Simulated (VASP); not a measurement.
# Si48H18O in VASP: notebook, part 2 of 2

VASP 6.6.1. Earlier steps stand in the parts before.

### Step 3. Single point, PBE+D3(BJ)

Contents of INCAR:

```
SYSTEM = Si48H18O
PREC = Accurate
ENCUT = 520
EDIFF = 1E-6
ISMEAR = 0
SIGMA = 0.03
LREAL = Auto
LASPH = .True.
NELM = 120
ALGO = Normal
ISIF = 2
LWAVE = .False.
LCHARG = .False.
GGA = PE
IVDW = 12
NBANDS = 147
GGA_COMPAT = .False.
NELMDL = -8
```

Contents of KPOINTS:

```
Automatic mesh
0
Gamma
  1 1 1
  0 0 0
```

Contents of POSCAR:

```
Si48H18O
1.0
    7.6805940000      7.6805940000      0.0000000000
   -7.6805940000      7.6805940000      0.0000000000
    0.0000000000      0.0000000000     23.4276500000
Si H O
48 18 1
Direct
   -0.3151704152      0.3135903291      0.4096681485
   -0.1864767881     -0.3188398580      0.4100218332
    0.0518696861     -0.0507411276      0.4304861136
    0.3179297070      0.1854311008      0.4098309049
   -0.0390512114     -0.4614777841      0.4390909460
    0.2071496684     -0.2031342237      0.4229266273
    0.4595204485      0.0357793941      0.4394047632
    0.5391473628     -0.5399217821      0.4403745147
   -0.1258832976      0.3890796076      0.3769689235
   -0.1165559591     -0.1277694147      0.3781831724
    0.1276239182      0.1161927710      0.3770785375
    0.3892982105      0.3755283120      0.3776392425
    0.1143389431     -0.3737027371      0.3786190676
    0.3735979275     -0.1127502638      0.3753722204
    0.6100126501      0.1237542956      0.3780388985
    0.6235071793     -0.3898908730      0.3774928770
   -0.0008898400      0.2511940483      0.3242653446
    0.0037113666     -0.2500315080      0.3140196307
    0.2507617249     -0.0008563140      0.3121123971
    0.5002135903      0.2497543159      0.3122980751
    0.2492447850     -0.5005629773      0.3250287588
    0.5009171166     -0.2498188291      0.3242265016
    0.7486346108      0.0003866237      0.3246502744
    0.7501520716     -0.4989703270      0.3119715379
   -0.1268710467      0.1263732987      0.2648787650
   -0.1221322856     -0.3742461195      0.2572666913
    0.1239891081     -0.1236388748      0.2564555557
    0.3758476232      0.1242422136      0.2563147392
    0.1269348438     -0.6265518006      0.2644800055
    0.3730499230     -0.3735950631      0.2650540707
    0.6272065025     -0.1272042891      0.2642837416
    0.6236842489     -0.6232987318      0.2563093183
   -0.2488595934      0.2487321293      0.2025375571
   -0.2503843453     -0.2489623198      0.2024337482
   -0.0039084868      0.0036156709      0.2027778714
    0.2487035508      0.2514382351      0.2022629670
    0.0035693854     -0.5030254170      0.2029203527
    0.2513486587     -0.2513817291      0.2024911590
    0.5034573498     -0.0037547226      0.2027491020
    0.4957300829     -0.4960292785      0.2027478215
   -0.1249999675      0.3750000325      0.1455079788
   -0.1250000325     -0.1250000325      0.1455079788
    0.1250000325      0.1250000325      0.1455079788
    0.3750000325      0.3750000325      0.1455079788
    0.1249999675     -0.3750000325      0.1455079788
    0.3750000325     -0.1249999675      0.1455079788
    0.6250000325      0.1250000325      0.1455079788
    0.6250000325     -0.3749999675      0.1455079788
   -0.0483719749      0.2983720400      0.1067119835
   -0.2016280251      0.4516279600      0.1067119835
   -0.0483720400     -0.2016280251      0.1067119835
   -0.2016280251     -0.0483720400      0.1067119835
    0.2016280251      0.0483720400      0.1067119835
    0.0483720400      0.2016280251      0.1067119835
    0.4516279600      0.2983719749      0.1067119835
    0.2983719749      0.4516279600      0.1067119835
    0.2016280251     -0.4516279600      0.1067119835
    0.0483719749     -0.2983720400      0.1067119835
    0.4516279600     -0.2016280251      0.1067119835
    0.2983720400     -0.0483719749      0.1067119835
    0.7016279600      0.0483719749      0.1067119835
    0.5483720400      0.2016280251      0.1067119835
    0.7016280251     -0.4516279600      0.1067119835
    0.5483720400     -0.2983719749      0.1067119835
    0.0906011957     -0.0788890807      0.4926166730
    0.2942113592     -0.1609240119      0.5091944348
    0.2297119207     -0.2142762656      0.4945171197
```

Potentials or basis: VASP PAW PBE potentials, release 64 (Si, H, O).

Launch:

```console
$ cat potpaw_PBE.64/Si/POTCAR potpaw_PBE.64/H/POTCAR potpaw_PBE.64/O/POTCAR > POTCAR
$ mpirun -np 1 vasp_gam > vasp.out
```

Wall time 21 min (1 thread of Oxide Virtual Turin-like, shared host); peak memory 2 GiB.

The run converged. Its results:

| Quantity | Value |
| --- | --- |
| Free energy | -328.0733 eV |
| Largest force | 1.399 eV/Å |
| Dispersion energy per atom | -0.188 eV |

Forces in eV/Å, atoms in the order of the input:
```
Si   0.003  0.001 -0.006
Si   0.020 -0.023  0.009
Si   0.302  0.028 -0.171
Si   0.025  0.034  0.001
Si   0.017  0.013 -0.021
Si   0.254  0.018  0.192
Si   0.021 -0.009 -0.021
Si  -0.006  0.003 -0.006
Si  -0.005 -0.005 -0.001
Si  -0.007 -0.020  0.066
Si  -0.010  0.043  0.041
Si  -0.007  0.005  0.003
Si   0.006  0.048  0.006
Si   0.007 -0.027 -0.019
Si  -0.008  0.009 -0.001
Si  -0.005  0.006  0.000
Si  -0.008 -0.009  0.012
Si   0.002  0.019  0.026
Si   0.001 -0.016  0.013
Si  -0.001 -0.002  0.000
Si  -0.005 -0.007 -0.003
Si   0.000  0.014 -0.006
Si  -0.002  0.011  0.018
Si  -0.002 -0.001  0.004
Si   0.006 -0.001  0.000
Si  -0.010  0.009  0.023
Si  -0.003 -0.002  0.001
Si  -0.010 -0.008  0.017
Si   0.009 -0.002  0.002
Si   0.003  0.000 -0.001
Si   0.013  0.007  0.001
Si  -0.003  0.000  0.004
Si  -0.001  0.000  0.004
Si   0.004  0.005  0.000
Si   0.004  0.001 -0.003
Si   0.002  0.000  0.001
Si  -0.006  0.002  0.010
Si   0.002  0.000  0.001
Si  -0.004  0.001  0.009
Si   0.003  0.000 -0.002
Si   0.276  0.036 -0.005
Si  -0.292  0.009 -0.105
Si  -0.299 -0.018 -0.064
Si  -0.325  0.011 -0.099
Si   0.297  0.012 -0.072
Si   0.307 -0.023 -0.074
Si   0.299 -0.030 -0.046
Si  -0.280  0.002 -0.028
H   -0.277 -0.007  0.001
H    0.255  0.017  0.088
H   -0.257  0.043  0.081
H    0.281 -0.023 -0.009
H   -0.256 -0.038  0.086
H    0.281  0.019 -0.010
H   -0.254  0.026  0.088
H    0.292 -0.020 -0.011
H   -0.287  0.022 -0.007
H    0.257 -0.024  0.081
H   -0.291 -0.022 -0.010
H    0.258  0.025  0.083
H   -0.280  0.018 -0.006
H    0.254 -0.020  0.088
H   -0.256 -0.033  0.085
H    0.289  0.039  0.003
H   -1.380 -0.113 -0.200
H    0.102  0.093  0.021
O    0.686 -0.146 -0.163
```

Levels at points of the mesh, in eV from the Fermi level:
```
           k point  band 104  band 105  band 106  band 107  band 108  band 109  band 110  band 111  band 112  band 113
(0.00, 0.00, 0.00)     -0.60     -0.51     -0.40     -0.25     -0.16      0.32      0.98      1.06      1.13      1.14
```

Caveat: the k points lie up to 0.58 Å⁻¹ apart; there is no dipole correction, which matters where the two faces differ.

### Step 4. Single point, PBE+D3(BJ)

Contents of INCAR:

```
SYSTEM = Si48H18O
ALGO = Normal
EDIFF = 1E-6
ENCUT = 520
GGA = PE
GGA_COMPAT = .False.
ISIF = 2
ISMEAR = 0
IVDW = 12
LASPH = .True.
LCHARG = .False.
LREAL = Auto
LWAVE = .False.
NBANDS = 147
NELM = 120
NELMDL = -8
PREC = Accurate
SIGMA = 0.03
```

Contents of KPOINTS:

```
k-points
0
Gamma
  1 1 1
  0 0 0
```

Contents of POSCAR:

```
Si48H18O
1.0
    7.6805940000      7.6805940000      0.0000000000
   -7.6805940000      7.6805940000      0.0000000000
    0.0000000000      0.0000000000     23.4276500000
Si H O
48 18 1
Direct
   -0.3148507785      0.3134378669      0.4097159553
   -0.1855788758     -0.3189047618      0.4100341263
    0.0553146020     -0.0535564046      0.4280583840
    0.3187678583      0.1850707771      0.4097985073
   -0.0379594990     -0.4616017329      0.4387784520
    0.2114264209     -0.2076493693      0.4250138191
    0.4599141030      0.0347484192      0.4390732318
    0.5396751866     -0.5398631929      0.4399990183
   -0.1256184743      0.3889949788      0.3769871071
   -0.1162264924     -0.1279651678      0.3777374171
    0.1284588145      0.1167302946      0.3764976854
    0.3893602500      0.3756472481      0.3777114222
    0.1154421129     -0.3734755411      0.3784587016
    0.3732101319     -0.1136561183      0.3751666087
    0.6103390571      0.1236257899      0.3780393253
    0.6239478353     -0.3893874614      0.3775090545
   -0.0008111352      0.2512325219      0.3241102714
    0.0042169916     -0.2502176264      0.3139205170
    0.2507094503     -0.0014153202      0.3119110965
    0.5001862486      0.2496436474      0.3124190860
    0.2495815428     -0.5006876421      0.3248895643
    0.5013118777     -0.2497642760      0.3240717272
    0.7490369234      0.0003851916      0.3245591000
    0.7501817568     -0.4989996216      0.3121050127
   -0.1266704112      0.1263164021      0.2647972801
   -0.1217612857     -0.3744107552      0.2574342284
    0.1239610504     -0.1238199155      0.2562018384
    0.3758931275      0.1238214779      0.2564520556
    0.1269387498     -0.6265853917      0.2644283998
    0.3734194907     -0.3736972036      0.2649784763
    0.6275912384     -0.1270343804      0.2642330323
    0.6235567197     -0.6232507538      0.2563920837
   -0.2488961791      0.2487687150      0.2025798576
   -0.2500610630     -0.2491292340      0.2024965799
   -0.0039024325      0.0036063617      0.2026755564
    0.2488414959      0.2512111042      0.2023341223
    0.0035687995     -0.5030335544      0.2029202673
    0.2515246217     -0.2515571712      0.2024436937
    0.5035623547     -0.0037596051      0.2027613525
    0.4958109360     -0.4960887791      0.2026854166
   -0.1249999675      0.3750000325      0.1455079788
   -0.1250000325     -0.1250000325      0.1455079788
    0.1250000325      0.1250000325      0.1455079788
    0.3750000325      0.3750000325      0.1455079788
    0.1249999675     -0.3750000325      0.1455079788
    0.3750000325     -0.1249999675      0.1455079788
    0.6250000325      0.1250000325      0.1455079788
    0.6250000325     -0.3749999675      0.1455079788
   -0.0483719749      0.2983720400      0.1067119835
   -0.2016280251      0.4516279600      0.1067119835
   -0.0483720400     -0.2016280251      0.1067119835
   -0.2016280251     -0.0483720400      0.1067119835
    0.2016280251      0.0483720400      0.1067119835
    0.0483720400      0.2016280251      0.1067119835
    0.4516279600      0.2983719749      0.1067119835
    0.2983719749      0.4516279600      0.1067119835
    0.2016280251     -0.4516279600      0.1067119835
    0.0483719749     -0.2983720400      0.1067119835
    0.4516279600     -0.2016280251      0.1067119835
    0.2983720400     -0.0483719749      0.1067119835
    0.7016279600      0.0483719749      0.1067119835
    0.5483720400      0.2016280251      0.1067119835
    0.7016280251     -0.4516279600      0.1067119835
    0.5483719749     -0.2983720400      0.1067119835
    0.0506290269     -0.0432642319      0.4919490858
    0.2960448111     -0.1682113389      0.5103498217
    0.2440815124     -0.2322032645      0.4941215615
```

Potentials or basis: VASP PAW PBE potentials, release 64 (Si, H, O).

Launch:

```console
$ cat potpaw_PBE.64/Si/POTCAR potpaw_PBE.64/H/POTCAR potpaw_PBE.64/O/POTCAR > POTCAR
$ mpirun -np 1 vasp_gam > vasp.out
```

OUTCAR:

```text
SYSTEM = Si48H18O
   EDIFF = 1E-6
   ENCUT = 520
   GGA = PE
   ISIF = 2
   ISMEAR = 0
   IVDW = 12
   LASPH = .True.
   LREAL = Auto
   NELM = 120
   NELMDL = -8
   PREC = Accurate
 IVDW          = 12

 ion  position               nearest neighbor table
   1  0.685  0.313  0.410-  15 2.34   9 2.34   8 2.35  20 3.12  24 3.14
   2  0.814  0.681  0.410-   5 2.33  10 2.33  16 2.33  24 3.09  18 3.14
   3  0.055  0.946  0.428-  65 1.50  11 2.35  10 2.35   6 2.38
   4  0.319  0.185  0.410-  11 2.33  12 2.33   7 2.34  20 3.10  19 3.15
   5  0.962  0.538  0.439-   2 2.33   9 2.37  13 2.39
   6  0.211  0.792  0.425-  67 1.68  14 2.34  13 2.35   3 2.38
   7  0.460  0.035  0.439-   4 2.34  15 2.38  14 2.39
   8  0.540  0.460  0.440-   1 2.35  12 2.37  16 2.38
   9  0.874  0.389  0.377-   1 2.34  24 2.37  17 2.37   5 2.37
  10  0.884  0.872  0.378-   2 2.33   3 2.35  23 2.37  18 2.39
  11  0.128  0.117  0.376-   4 2.33   3 2.35  17 2.37  19 2.39
  12  0.389  0.376  0.378-   4 2.33   8 2.37  21 2.38  20 2.38
  13  0.115  0.627  0.378-   6 2.35  18 2.35  21 2.37   5 2.39
  14  0.373  0.886  0.375-  19 2.34   6 2.34  22 2.36   7 2.39
  15  0.610  0.124  0.378-   1 2.34  23 2.37   7 2.38  20 2.38
  16  0.624  0.611  0.378-   2 2.33  22 2.38  24 2.38   8 2.38
  17  0.999  0.251  0.324-   9 2.37  11 2.37  25 2.38  29 2.38
  18  0.004  0.750  0.314-  27 2.32  26 2.33  13 2.35  10 2.39   2 3.14
  19  0.251  0.999  0.312-  27 2.32  28 2.32  14 2.34  11 2.39   4 3.15
  20  0.500  0.250  0.312-  28 2.33  32 2.33  12 2.38  15 2.38   4 3.10   1 3.12
  21  0.250  0.499  0.325-  13 2.37  12 2.38  29 2.38  30 2.38
  22  0.501  0.750  0.324-  14 2.36  31 2.37  16 2.38  30 2.38
  23  0.749  0.000  0.325-  15 2.37  10 2.37  31 2.38  25 2.38
  24  0.750  0.501  0.312-  26 2.33  32 2.33   9 2.37  16 2.38   2 3.09   1 3.14
  25  0.873  0.126  0.265-  17 2.38  23 2.38  33 2.38  35 2.38
  26  0.878  0.626  0.257-  24 2.33  37 2.33  18 2.33  34 2.33
  27  0.124  0.876  0.256-  19 2.32  18 2.32  35 2.33  38 2.33
  28  0.376  0.124  0.256-  19 2.32  20 2.33  39 2.33  36 2.33
  29  0.127  0.373  0.264-  36 2.37  17 2.38  21 2.38  37 2.38
  30  0.373  0.626  0.265-  22 2.38  38 2.38  40 2.38  21 2.38
[... 21 lines left out ...]
  52  0.798  0.952  0.107-  42 1.49
  53  0.202  0.048  0.107-  43 1.49
  54  0.048  0.202  0.107-  43 1.49
[... 10 lines left out ...]
  65  0.051  0.957  0.492-   3 1.50
  66  0.296  0.832  0.510-  67 0.97
  67  0.244  0.768  0.494-  66 0.97   6 1.68

  LATTYP: Found a simple tetragonal cell.
[... 272 lines left out ...]
 non-spin polarized calculation
 Gauss-broadening in eV      SIGMA  =   0.03
  energy-cutoff  :      520.00
  volume of cell :     2764.07
 maximum number of plane-waves:     37192
 NGX is ok and might be reduce to    84

 number of electron     216.0000001 magnetization

 Free energy of the ion-electron system (eV)
  ---------------------------------------------------
  ext. energy  EPLUGINS =         0.00000000
  ---------------------------------------------------
  free energy    TOTEN  =      -316.11133136 eV

  energy without entropy =     -316.11133136  energy(sigma->0) =     -316.11133136

 E-fermi :  -1.0590     XC(G=0):  -4.1402

 val. band max:       -1.2197257191   @ k =   0.0000   0.0000   0.0000
 cond. band min:      -0.7299370072   @ k =   0.0000   0.0000   0.0000
 fundamental gap:      0.4897887119
 Fermi energy:        -1.0589810265

 k-point     1 :       0.0000    0.0000    0.0000
  band No.  band energies     occupation
      1     -21.3054      2.00000
      2     -12.6694      2.00000
      3     -11.8274      2.00000
      4     -11.8198      2.00000
      5     -11.7668      2.00000
      6     -11.3847      2.00000
[... 112 lines left out ...]
    119       0.9840      0.00000
    120       1.0032      0.00000
 [bands above 120 left out]

------------------------ aborting loop because EDIFF is reached ----------------------------------------

 Edisp (eV)  -12.62881

 E8    (eV) :    -5.2617

  FORCE on cell =-STRESS in cart. coord.  units (eV):
  Direction    XX          YY          ZZ          XY          YZ          ZX
  --------------------------------------------------------------------------------------
  -------------------------------------------------------------------------------------
  Total      18.73227     5.63253    -1.51277    -0.14470    -0.38059    -0.61129
  in kB      10.85807     3.26487    -0.87687    -0.08387    -0.22061    -0.35433
  external pressure =        4.42 kB  Pullay stress =        0.00 kB

 VOLUME and BASIS-vectors are now :
 -----------------------------------------------------------------------------
  energy-cutoff  :      520.00
  volume of cell :     2764.07
      direct lattice vectors                 reciprocal lattice vectors
     7.680594000  7.680594000  0.000000000     0.065099132  0.065099132  0.000000000
    -7.680594000  7.680594000  0.000000000    -0.065099132  0.065099132  0.000000000
     0.000000000  0.000000000 23.427650000     0.000000000  0.000000000  0.042684606

 POSITION                                       TOTAL-FORCE (eV/Angst)
 -----------------------------------------------------------------------------------
      2.85496      7.66974      9.59868         0.007699      0.003597     -0.003826
      1.02402     11.48645      9.60614         0.002156      0.006063     -0.005168
     -6.84440      7.69410     10.02840         0.040327      0.005052     -0.048559
      1.02687      3.86978      9.60062         0.004116      0.002264     -0.006854
      3.25382     11.52426     10.27955         0.011446      0.008147     -0.005125
     -4.46184      7.70960      9.95707         0.046417     -0.027779     -0.018474
[... 59 lines left out ...]
     -4.11483      8.66243     11.95630         0.062662      0.048996      0.100029
     -4.02244      7.77183     11.57611         0.216734     -0.080918     -0.028598
 -----------------------------------------------------------------------------------
    total drift:                                0.000681     -0.000778      0.027140

  FREE ENERGIE OF THE ION-ELECTRON SYSTEM (eV)
  ---------------------------------------------------
  free  energy   TOTEN  =      -328.7401364597 eV

  energy  without entropy=     -328.7401364597  energy(sigma->0) =     -328.74013646
```

OSZICAR:

```text
N       E                     dE             d eps       ncg     rms          rms(c)
DAV:   1     0.126036496382E+04    0.12604E+04   -0.81530E+04   294   0.115E+03
DAV:   2    -0.179750560573E+03   -0.14401E+04   -0.13794E+04   369   0.210E+02
DAV:   3    -0.325009085524E+03   -0.14526E+03   -0.14362E+03   436   0.647E+01
[... 25 lines left out ...]
DAV:  29    -0.316111319144E+03   -0.20260E-04   -0.15585E-06   292   0.190E-03    0.153E-03
DAV:  30    -0.316111326582E+03   -0.74377E-05   -0.44540E-07   244   0.217E-03    0.489E-04
DAV:  31    -0.316111328475E+03   -0.18931E-05   -0.28235E-07   212   0.932E-04    0.675E-04
DAV:  32    -0.316111330426E+03   -0.19509E-05   -0.48798E-08   220   0.865E-04    0.140E-04
DAV:  33    -0.316111331364E+03   -0.93827E-06   -0.65395E-08   212   0.554E-04
   1 F= -.32874014E+03 E0= -.32874014E+03  d E =-.575468E-14
```

It took 20 min on 1 thread of Oxide Virtual Turin-like, shared host; peak memory 2.1 GiB.

Results:

| Item | Value |
| --- | --- |
| Free energy | -328.7401 eV |
| Largest force | 0.486 eV/Å |
| Dispersion energy per atom | -0.188 eV |

Forces on the atoms (eV/Å):
```
Si   0.008  0.004 -0.004
Si   0.002  0.006 -0.005
Si   0.040  0.005 -0.049
Si   0.004  0.002 -0.007
Si   0.011  0.008 -0.005
Si   0.046 -0.028 -0.018
Si   0.011 -0.008 -0.011
Si   0.000  0.004 -0.009
Si   0.002 -0.002 -0.001
Si   0.004  0.003 -0.010
Si   0.005  0.007 -0.014
Si   0.003 -0.001  0.001
Si   0.003  0.012 -0.004
Si   0.000 -0.011 -0.006
Si  -0.001  0.006 -0.004
Si   0.002  0.010  0.000
Si  -0.003  0.002 -0.001
Si   0.004 -0.002 -0.005
Si   0.003 -0.001 -0.005
Si   0.003 -0.003 -0.001
Si   0.003 -0.001 -0.003
Si   0.003  0.006 -0.001
Si   0.001  0.002  0.000
Si   0.001 -0.001  0.000
Si   0.002  0.000 -0.003
Si   0.002  0.001  0.002
Si   0.000 -0.002 -0.002
Si   0.003 -0.003  0.004
Si   0.001  0.000 -0.002
Si   0.004  0.001 -0.004
Si   0.001  0.001 -0.003
Si   0.000  0.000  0.004
Si  -0.001  0.000  0.001
Si   0.003  0.003  0.001
Si   0.002  0.001 -0.004
Si   0.003  0.000  0.003
Si  -0.001  0.000  0.000
Si   0.001  0.000  0.000
Si  -0.001  0.002  0.000
Si   0.006  0.001 -0.003
Si   0.273  0.035 -0.004
Si  -0.289  0.004 -0.116
Si  -0.298 -0.011 -0.072
Si  -0.310  0.004 -0.096
Si   0.305  0.006 -0.077
Si   0.315 -0.013 -0.074
Si   0.296 -0.026 -0.047
Si  -0.264  0.015 -0.024
H   -0.278 -0.010  0.001
H    0.254  0.016  0.087
H   -0.257  0.045  0.080
H    0.281 -0.028 -0.008
H   -0.257 -0.037  0.085
H    0.281  0.022 -0.009
H   -0.254  0.025  0.086
H    0.290 -0.025 -0.007
H   -0.288  0.020 -0.010
H    0.256 -0.022  0.082
H   -0.292 -0.021 -0.013
H    0.257  0.025  0.084
H   -0.280  0.021 -0.006
H    0.254 -0.019  0.087
H   -0.256 -0.033  0.083
H    0.286  0.044  0.006
H   -0.485 -0.028 -0.020
H    0.063  0.049  0.100
O    0.217 -0.081 -0.029
```

Levels at points of the mesh, in eV from the Fermi level:
| k point | band 104 | band 105 | band 106 | band 107 | band 108 | band 109 | band 110 | band 111 | band 112 | band 113 |
| --- | --- | --- | --- | --- | --- | --- | --- | --- | --- | --- |
| (0.00, 0.00, 0.00) | -0.60 | -0.53 | -0.41 | -0.26 | -0.16 | 0.33 | 0.98 | 1.06 | 1.13 | 1.14 |

Caveat: the k points lie up to 0.58 Å⁻¹ apart; there is no dipole correction, which matters where the two faces differ.

### Step 5. Overview

```tsv
cell	largest force (eV/Å)
as given, atomic positions A	0.34
as given, atomic positions B	1.40
as given, atomic positions C	0.49
```

Alike in all rows: task single point; level PBE+D3(BJ); potentials or basis VASP PAW PBE potentials, release 64 (Si, H, O); no spin polarisation; k mesh 1 × 1 × 1; cutoff (eV) 520; smearing gaussian 0.03 eV.

Caveats: all runs use coarse meshes; there is no dipole correction, which matters where the two faces differ.

Total energies depend on the potentials used, so only differences within one code and one set of settings carry meaning.
